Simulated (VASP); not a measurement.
# SnO (Pmn2_1) in VASP: further runs

The runs below take SnO through single point, with PBEsol+D3(BJ), LDA.

Everything below comes from runs of VASP 6.6.1. Logs are shortened: lines on timing, memory, paths and dates and some standing lists are left out, and cuts for length are marked.

## 1. The cell of the first run

It takes space group Pmn2_1 (No. 31, orthorhombic). The conventional cell has a = 3.298 Å, b = 5.604 Å, c = 3.638 Å, α = 90.00°, β = 90.00°, γ = 90.00°. Sn (site symmetry m) has 3 O at 2.13 to 2.15 Å within 2.8 Å. O (site symmetry m) has 5 Sn at 2.13 to 3.01 Å and 4 O at 2.82 Å within 3.1 Å.

## 2. Single point, PBEsol+D3(BJ)

Input file INCAR:

```
SYSTEM = SnO
PREC = Accurate
ENCUT = 1340
EDIFF = 1E-6
ISMEAR = 0
SIGMA = 0.01
LREAL = .FALSE.
LASPH = .TRUE.
NELM = 120
ALGO = Normal
ISIF = 2
LWAVE = .FALSE.
LCHARG = .FALSE.
GGA = PS
IVDW = 12
NBANDS = 28
GGA_COMPAT = .FALSE.
```

Input file KPOINTS:

```
Automatic mesh
0
G
  6 4 6
  0 0 0
```

Input file POSCAR:

```
SnO
1.0
    3.2977055440      0.0000000000      0.0000000000
    0.0000000000      5.6037217297      0.0000000000
    0.0000000000      0.0000000000      3.6381645132
Sn O
2 2
Direct
    0.0000000000      0.2421948285      0.5420065171
    0.5000000000      0.7578051715      0.0420065171
    0.0000000000      0.8769242413      0.7079944829
    0.5000000000      0.1230757587      0.2079944829
```

Potentials or basis: VASP PAW PBE potentials, release 64 (Sn_d, O_h).

Launch:

```bash
$ cat potpaw_PBE.64/Sn_d/POTCAR potpaw_PBE.64/O_h/POTCAR > POTCAR
$ mpirun -np 1 vasp_std > vasp.out
```

OUTCAR:

```text
SYSTEM = SnO
   PREC = Accurate
   ENCUT = 1340
   EDIFF = 1E-6
   ISMEAR = 0
   LREAL = .FALSE.
   LASPH = .TRUE.
   NELM = 120
   ISIF = 2
   GGA = PS
   IVDW = 12
 IVDW          = 12

 ion  position               nearest neighbor table
   1  0.000  0.242  0.542-   3 2.13   4 2.15   4 2.15   2 3.66   2 3.66   2 3.66   2 3.66
   2  0.500  0.758  0.042-   4 2.13   3 2.15   3 2.15   1 3.66   1 3.66   1 3.66   1 3.66
   3  0.000  0.877  0.708-   1 2.13   2 2.15   2 2.15
   4  0.500  0.123  0.208-   2 2.13   1 2.15   1 2.15

  LATTYP: Found a simple orthorhombic cell.
 ALAT       =     3.2977055440
 B/A-ratio  =     1.1032411671
 C/A-ratio  =     1.6992789850

  Lattice vectors:

 A1 = (  -3.2977055440,   0.0000000000,   0.0000000000)
 A2 = (   0.0000000000,   0.0000000000,   3.6381645132)
 A3 = (   0.0000000000,   5.6037217297,   0.0000000000)

Analysis of symmetry for initial positions (statically):
=====================================================================
 Subroutine PRICEL returns:
 Original cell was already a primitive cell.

 Routine SETGRP: Setting up the symmetry group for a
 simple orthorhombic supercell.

 Subroutine GETGRP returns: Found  4 space group operations
 (whereof  2 operations were pure point group operations)
 out of a pool of  8 trial point group operations.

The static configuration has the point symmetry C_1h.
 The point group associated with its full space group is C_2v.

Analysis of symmetry for dynamics (positions and initial velocities):
=====================================================================
 Subroutine PRICEL returns:
 Original cell was already a primitive cell.

 Routine SETGRP: Setting up the symmetry group for a
 simple orthorhombic supercell.

 Subroutine GETGRP returns: Found  4 space group operations
 (whereof  2 operations were pure point group operations)
 out of a pool of  8 trial point group operations.

The dynamic configuration has the point symmetry C_1h.
 The point group associated with its full space group is C_2v.

 Subroutine INISYM returns: Found  4 space group operations
 (whereof  2 operations are pure point group operations),
 and found     1 'primitive' translations

----------------------------------------------------------------------------------------

                                     Primitive cell

  volume of cell :      67.2312

  direct lattice vectors                    reciprocal lattice vectors
     3.297705544  0.000000000  0.000000000     0.303241143  0.000000000  0.000000000
     0.000000000  5.603721730  0.000000000     0.000000000  0.178452830  0.000000000
     0.000000000  0.000000000  3.638164513     0.000000000  0.000000000  0.274863876

[... 92 lines left out ...]
   NFREE  =      0    steps in history (QN), initial steepest desc. (CG)
   ISIF   =      2    stress and relaxation
   ISYM   =      2    0-nonsym 1-usesym 2-fastsym
   POTIM  = 0.5000    time-step for ionic-motion
   TEBEG  =    0.0;   TEEND  =   0.0 temperature during run
   PSTRESS=    0.0 pullay stress
   NELECT =      40.0000    total number of electrons
   NUPDOWN=      -1.0000    fix difference up-down
   EMIN   =  10.00;   EMAX   =-10.00  energy-range for DOS
   EFERMI =   0.00;   METHOD = LEGACY
   ISMEAR =     0;   SIGMA  =   0.01  broadening in eV -4-tet -1-fermi 0-gaus
   EFERMI_NEDOS =   21; number of points for ismear=-14 and -15
   IALGO  =     38    algorithm
   IMIX   =      4    mixing-type and parameters
     AMIX     =   0.40;   BMIX     =  1.00
     AMIX_MAG =   1.60;   BMIX_MAG =  1.00
  volume/ion in A,a.u.               =      16.81       113.42
  Fermi-wavevector in a.u.,A,eV,Ry     =   1.376907  2.601977 25.794912  1.895873
  Thomas-Fermi vector in A             =   2.502109
   LORBIT       =      0    0 simple, 1 ext, 2 COOP (PROOUT), +10 PAW based schemes
   GGA     = PS    functional components
   LHFCALC =     F    Hartree Fock is set to
   AEXX    =    0.0000 exact exchange contribution
   IVDW    =    12    specifies the selected vdW correction
   LEPSILON=     F    determine dielectric tensor
   LRPA    =     F    only Hartree local field effects (RPA)
 non-spin polarized calculation
 Gauss-broadening in eV      SIGMA  =   0.01
  energy-cutoff  :     1340.00
  volume of cell :       67.23
 maximum number of plane-waves:      7540
 NGX is ok and might be reduce to    40

 number of electron      40.0000002 magnetization

 Free energy of the ion-electron system (eV)
  ---------------------------------------------------
  ext. energy  EPLUGINS =         0.00000000
  ---------------------------------------------------
  free energy    TOTEN  =       -23.81549599 eV

  energy without entropy =      -23.81549599  energy(sigma->0) =      -23.81549599

 E-fermi :   7.0902     XC(G=0): -10.7729

 val. band max:        6.9936074203   @ k =   0.0000   0.0000   0.0000
 cond. band min:       8.1356071905   @ k =   0.3333   0.5000   0.0000
 fundamental gap:      1.1419997702
 Fermi energy:         7.0901791919

 k-point     1 :       0.0000    0.0000    0.0000
  band No.  band energies     occupation
      1     -14.3249      2.00000
      2     -13.9764      2.00000
      3     -13.9234      2.00000
      4     -13.8306      2.00000
      5     -13.8123      2.00000
      6     -13.8014      2.00000
[... 733 lines left out ...]
     27      17.0508      0.00000
     28      17.0508      0.00000

 [... further k-points ...]

------------------------ aborting loop because EDIFF is reached ----------------------------------------

 Edisp (eV)   -0.89786

 E8    (eV) :    -0.5936

  FORCE on cell =-STRESS in cart. coord.  units (eV):
  Direction    XX          YY          ZZ          XY          YZ          ZX
  --------------------------------------------------------------------------------------
  -------------------------------------------------------------------------------------
  Total       0.08545     0.12000     0.04273     0.00000     0.00000     0.00000
  in kB       2.03630     2.85976     1.01840     0.00000     0.00000     0.00000
  external pressure =        1.97 kB  Pullay stress =        0.00 kB

 VOLUME and BASIS-vectors are now :
 -----------------------------------------------------------------------------
  energy-cutoff  :     1340.00
  volume of cell :       67.23
      direct lattice vectors                 reciprocal lattice vectors
     3.297705544  0.000000000  0.000000000     0.303241143  0.000000000  0.000000000
     0.000000000  5.603721730  0.000000000     0.000000000  0.178452830  0.000000000
     0.000000000  0.000000000  3.638164513     0.000000000  0.000000000  0.274863876

 POSITION                                       TOTAL-FORCE (eV/Angst)
 -----------------------------------------------------------------------------------
      0.00000      1.35719      1.97191         0.000000      0.073936      0.028176
      1.64885      4.24653      0.15283         0.000000     -0.073936      0.028176
      0.00000      4.91404      2.57580         0.000000     -0.003371     -0.028176
      1.64885      0.68968      0.75672         0.000000      0.003371     -0.028176
 -----------------------------------------------------------------------------------
    total drift:                               -0.000000      0.000000     -0.000173

  FREE ENERGIE OF THE ION-ELECTRON SYSTEM (eV)
  ---------------------------------------------------
  free  energy   TOTEN  =       -24.7133550469 eV

  energy  without entropy=      -24.7133550469  energy(sigma->0) =      -24.71335505
```

Run time: 4.3 min. Hardware: 1 thread of AMD EPYC 7R43 (Zen 3), shared host; peak memory 0.52 GiB.

What came out:

```yaml
Free_energy: -24.7134 eV
Pressure: 0.2 GPa
Largest_force: 0.079 eV/Å
Band_gap_on_the_k_mesh: 1.14 eV (least direct gap 1.76 eV)
Dispersion_energy_per_atom: -0.224 eV
```

Forces in eV/Å, atoms in the order of the input:
```
Sn   0.000  0.074  0.028
Sn   0.000 -0.074  0.028
O    0.000 -0.003 -0.028
O    0.000  0.003 -0.028
```

Stress tensor (GPa, compression positive):
```
0.20 0.00 0.00
0.00 0.29 0.00
0.00 0.00 0.10
```

Caveat: the PAW data sets were made with another functional, which shifts forces and pressure a little; spin-orbit coupling is left out, which moves the levels of the heavy elements. A k mesh can miss the band edges.

## 3. Single point, LDA

This run uses another cell than the first one, of 17.35 Å³/atom.

Input file INCAR:

```
ALGO     = Normal         # electronic algorithm
EDIFF    = 1E-6           # SCF threshold, eV
ENCUT    = 1340           # plane-wave cutoff, eV
GGA      = CA             # functional
GGA_COMPAT= F            
ISIF     = 2              # what is computed and relaxed
ISMEAR   = 0              # smearing method
LASPH    = T              # aspherical terms in the spheres
LCHARG   = F              # write CHGCAR
LREAL    = F              # projectors in reciprocal space
LWAVE    = F              # write WAVECAR
NBANDS   = 28             # bands
NELM     = 120            # most SCF steps
PREC     = Accurate       # precision mode
SIGMA    = 0.01           # smearing width, eV
```

Input file KPOINTS:

```
k-points
0
Gamma
  6 4 6
```

Input file POSCAR:

```
SnO
1.0
    3.2882848746      0.0000000000      0.0000000000
    0.0000000000      5.6751751992      0.0000000000
    0.0000000000      0.0000000000      3.7192248295
Sn O
2 2
Direct
    0.0000000000      0.2358616079      0.5342245109
    0.5000000000      0.7641383921      0.0342245109
    0.0000000000      0.8822637137      0.7157764891
    0.5000000000      0.1177362863      0.2157764891
```

Potentials or basis: VASP PAW LDA potentials, release 64 (Sn_d, O_h).

Launch:

```bash
$ cat potpaw_LDA.64/Sn_d/POTCAR potpaw_LDA.64/O_h/POTCAR > POTCAR
$ mpirun -np 1 vasp_std > vasp.out
```

OUTCAR:

```text
EDIFF = 1E-6
   ENCUT = 1340
   GGA = CA
   ISIF = 2
   ISMEAR = 0
   LASPH = T
   LREAL = F
   NELM = 120
   PREC = Accurate

 ion  position               nearest neighbor table
   1  0.000  0.236  0.534-   3 2.12   4 2.13   4 2.13   2 3.65   2 3.65   2 3.65   2 3.65
   2  0.500  0.764  0.034-   4 2.12   3 2.13   3 2.13   1 3.65   1 3.65   1 3.65   1 3.65
   3  0.000  0.882  0.716-   1 2.12   2 2.13   2 2.13
   4  0.500  0.118  0.216-   2 2.12   1 2.13   1 2.13

  LATTYP: Found a simple orthorhombic cell.
 ALAT       =     3.2882848746
 B/A-ratio  =     1.1310531086
 C/A-ratio  =     1.7258769893

  Lattice vectors:

 A1 = (  -3.2882848746,   0.0000000000,   0.0000000000)
 A2 = (   0.0000000000,   0.0000000000,   3.7192248295)
 A3 = (   0.0000000000,   5.6751751992,   0.0000000000)

Analysis of symmetry for initial positions (statically):
=====================================================================
 Subroutine PRICEL returns:
 Original cell was already a primitive cell.

 Routine SETGRP: Setting up the symmetry group for a
 simple orthorhombic supercell.

 Subroutine GETGRP returns: Found  4 space group operations
 (whereof  2 operations were pure point group operations)
 out of a pool of  8 trial point group operations.

The static configuration has the point symmetry C_1h.
 The point group associated with its full space group is C_2v.

Analysis of symmetry for dynamics (positions and initial velocities):
=====================================================================
 Subroutine PRICEL returns:
 Original cell was already a primitive cell.

 Routine SETGRP: Setting up the symmetry group for a
 simple orthorhombic supercell.

 Subroutine GETGRP returns: Found  4 space group operations
 (whereof  2 operations were pure point group operations)
 out of a pool of  8 trial point group operations.

The dynamic configuration has the point symmetry C_1h.
 The point group associated with its full space group is C_2v.

 Subroutine INISYM returns: Found  4 space group operations
 (whereof  2 operations are pure point group operations),
 and found     1 'primitive' translations

----------------------------------------------------------------------------------------

                                     Primitive cell

  volume of cell :      69.4067

  direct lattice vectors                    reciprocal lattice vectors
     3.288284875  0.000000000  0.000000000     0.304109905  0.000000000  0.000000000
     0.000000000  5.675175199  0.000000000     0.000000000  0.176206014  0.000000000
     0.000000000  0.000000000  3.719224829     0.000000000  0.000000000  0.268873232

  length of vectors
     3.288284875  5.675175199  3.719224829     0.304109905  0.176206014  0.268873232

  position of ions in fractional coordinates (direct lattice)
     0.000000000  0.235861608  0.534224511
     0.500000000  0.764138392  0.034224511
     0.000000000  0.882263714  0.715776489
     0.500000000  0.117736286  0.215776489

  ion indices of the primitive-cell ions
   primitive index   ion index
                 1           1
                 2           2
[... 23 lines left out ...]

 Subroutine IBZKPT returns following result:
 ===========================================

 Found     48 irreducible k-points:

 Following reciprocal coordinates:
            Coordinates               Weight
  0.000000  0.000000  0.000000      1.000000
  0.166667  0.000000  0.000000      2.000000
  0.333333  0.000000  0.000000      2.000000
  0.500000  0.000000  0.000000      1.000000
  0.000000  0.250000  0.000000      2.000000
  0.166667  0.250000  0.000000      4.000000
[... 16 lines left out ...]
  0.333333  0.500000  0.166667      4.000000
  0.500000  0.500000  0.166667      2.000000
 [... further k-points ...]
   k-points           NKPTS =     48   k-points in BZ     NKDIM =     48   number of bands    NBANDS=     28
   number of dos      NEDOS =    301   number of ions     NIONS =      4
   total plane-waves  NPLWV = 134400
   dimension x,y,z NGX =    40 NGY =   70 NGZ =   48
   dimension x,y,z NGXF=    80 NGYF=  140 NGZF=   96
   ions per type =               2   2
   NGX,Y,Z   is equivalent  to a cutoff of  20.22, 20.51, 21.46 a.u.
   NGXF,Y,Z  is equivalent  to a cutoff of  40.45, 41.01, 42.91 a.u.
 SYSTEM =  unknown system
   PREC   = accura    normal or accurate (medium, high low for compatibility)
   ISTART =      0    job   : 0-new  1-cont  2-samecut
   ICHARG =      2    charge: 1-file 2-atom 10-const
   ISPIN  =      1    spin polarized calculation?
   LNONCOLLINEAR =      F non collinear calculations
   LSORBIT =      F    spin-orbit coupling
   LASPH  =      T    aspherical Exc in radial PAW
   ENCUT  = 1340.0 eV  98.49 Ry    9.92 a.u.   9.81 16.94 11.10*2*pi/ulx,y,z
   NELM   =    120;   NELMIN=  2; NELMDL= -5     # of ELM steps
   EDIFF  = 0.1E-05   stopping-criterion for ELM
   LREAL  =      F    real-space projection
   EDIFFG = 0.1E-04   stopping-criterion for IOM
   NSW    =      0    number of steps for IOM
   IBRION =     -1    ionic relax: 0-MD 1-quasi-New 2-CG
   NFREE  =      0    steps in history (QN), initial steepest desc. (CG)
   ISIF   =      2    stress and relaxation
   ISYM   =      2    0-nonsym 1-usesym 2-fastsym
   POTIM  = 0.5000    time-step for ionic-motion
   TEBEG  =    0.0;   TEEND  =   0.0 temperature during run
   PSTRESS=    0.0 pullay stress
   NELECT =      40.0000    total number of electrons
   NUPDOWN=      -1.0000    fix difference up-down
   EMIN   =  10.00;   EMAX   =-10.00  energy-range for DOS
   EFERMI =   0.00;   METHOD = LEGACY
   ISMEAR =     0;   SIGMA  =   0.01  broadening in eV -4-tet -1-fermi 0-gaus
   EFERMI_NEDOS =   21; number of points for ismear=-14 and -15
   IALGO  =     38    algorithm
   IMIX   =      4    mixing-type and parameters
     AMIX     =   0.40;   BMIX     =  1.00
     AMIX_MAG =   1.60;   BMIX_MAG =  1.00
  volume/ion in A,a.u.               =      17.35       117.09
  Fermi-wavevector in a.u.,A,eV,Ry     =   1.362368  2.574502 25.253048  1.856047
  Thomas-Fermi vector in A             =   2.488864
   LORBIT       =      0    0 simple, 1 ext, 2 COOP (PROOUT), +10 PAW based schemes
   GGA     = CA    functional components
   LHFCALC =     F    Hartree Fock is set to
   AEXX    =    0.0000 exact exchange contribution
   IVDW    =     0    specifies the selected vdW correction
   LEPSILON=     F    determine dielectric tensor
   LRPA    =     F    only Hartree local field effects (RPA)
 non-spin polarized calculation
 Gauss-broadening in eV      SIGMA  =   0.01
  energy-cutoff  :     1340.00
  volume of cell :       69.41
 maximum number of plane-waves:      7756
 NGX is ok and might be reduce to    40

 number of electron      39.9999999 magnetization

 Free energy of the ion-electron system (eV)
  ---------------------------------------------------
  ext. energy  EPLUGINS =         0.00000000
  ---------------------------------------------------
  free energy    TOTEN  =       -25.32566861 eV

  energy without entropy =      -25.32566861  energy(sigma->0) =      -25.32566861

 E-fermi :   6.5545     XC(G=0): -10.7523

 val. band max:        6.4239752277   @ k =   0.0000   0.0000   0.0000
 cond. band min:       7.7997499764   @ k =   0.3333   0.5000   0.0000
 fundamental gap:      1.3757747487
 Fermi energy:         6.5545030277

 k-point     1 :       0.0000    0.0000    0.0000
  band No.  band energies     occupation
      1     -14.8542      2.00000
      2     -14.4826      2.00000
      3     -14.4061      2.00000
      4     -14.3334      2.00000
      5     -14.3079      2.00000
      6     -14.3046      2.00000
[... 733 lines left out ...]
     27      16.2637      0.00000
     28      16.2637      0.00000

 [... further k-points ...]

------------------------ aborting loop because EDIFF is reached ----------------------------------------

  FORCE on cell =-STRESS in cart. coord.  units (eV):
  Direction    XX          YY          ZZ          XY          YZ          ZX
  --------------------------------------------------------------------------------------
  -------------------------------------------------------------------------------------
  Total        0.1371874      0.1739497      0.0870007      0.0000000      0.0000000      0.0000000
  in kB        3.1668223      4.0154398      2.0083165      0.0000000      0.0000000      0.0000000
  external PRESSURE =       3.0635262 kB  Pullay stress =       0.0000000 kB

 VOLUME and BASIS-vectors are now :
 -----------------------------------------------------------------------------
  energy-cutoff  :     1340.00
  volume of cell :       69.41
      direct lattice vectors                 reciprocal lattice vectors
     3.288284875  0.000000000  0.000000000     0.304109905  0.000000000  0.000000000
     0.000000000  5.675175199  0.000000000     0.000000000  0.176206014  0.000000000
     0.000000000  0.000000000  3.719224829     0.000000000  0.000000000  0.268873232

 POSITION                                       TOTAL-FORCE (eV/Angst)
 -----------------------------------------------------------------------------------
      0.00000      1.33856      1.98690         0.000000      0.092768      0.031773
      1.64414      4.33662      0.12729         0.000000     -0.092768      0.031773
      0.00000      5.00700      2.66213         0.000000     -0.000836     -0.031773
      1.64414      0.66817      0.80252         0.000000      0.000836     -0.031773
 -----------------------------------------------------------------------------------
    total drift:                               -0.000000     -0.000000     -0.000651

  FREE ENERGIE OF THE ION-ELECTRON SYSTEM (eV)
  ---------------------------------------------------
  free  energy   TOTEN  =       -25.3256686061 eV

  energy  without entropy=      -25.3256686061  energy(sigma->0) =      -25.32566861
```

Run time: 4.2 min. Hardware: 1 thread of Intel Xeon Platinum 8488C (Sapphire Rapids), shared host; peak memory 0.49 GiB.

What came out:

* Free energy: -25.3257 eV
* Pressure: 0.3 GPa
* Largest force: 0.098 eV/Å
* Band gap on the k mesh: 1.38 eV (least direct gap 2.07 eV)

Forces in eV/Å, atoms in the order of the input:
```
Sn   0.000  0.093  0.032
Sn   0.000 -0.093  0.032
O    0.000 -0.001 -0.032
O    0.000  0.001 -0.032
```

Caveat: spin-orbit coupling is left out, which moves the levels of the heavy elements. A k mesh can miss the band edges.
